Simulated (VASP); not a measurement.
Rh, 24 atoms in the cell. The cell holds a slab with vacuum, 24 atoms: a = 5.365 Å, b = 7.587 Å, c = 23.706 Å, α = 90.00°, β = 90.00°, γ = 90.00°. 

- Program: VASP 6.6.1
- Task: single point
- Functional: PBE
- Dispersion: D3(BJ)
- Potentials or basis: VASP PAW PBE potentials, release 64 (Rh_pv)
- Cutoff: 520 eV
- k mesh: 6 × 4 × 1
- Occupations: gaussian, width 0.1 eV
- Spin: no spin polarisation
- Dipole correction: yes
- Further INCAR settings: LREAL = Auto; ALGO = Normal; EDIFF = 1e-06; NBANDS = 198

Potentials or basis: VASP PAW PBE potentials, release 64 (Rh_pv).

Launch:

```console
$ cat potpaw_PBE.64/Rh_pv/POTCAR > POTCAR
$ mpirun -np 1 vasp_std > vasp.out
```

Hardware: 1 × NVIDIA H100 80GB with 1 thread of Intel Xeon 8481C (shared host).

Question: How long does it take, and how much memory?

Answer: Wall time 4.4 min on 1 × NVIDIA H100 80GB with 1 thread of Intel Xeon 8481C (shared host), peak memory 2.4 GiB. Counts: scf iterations 34, k points 12.
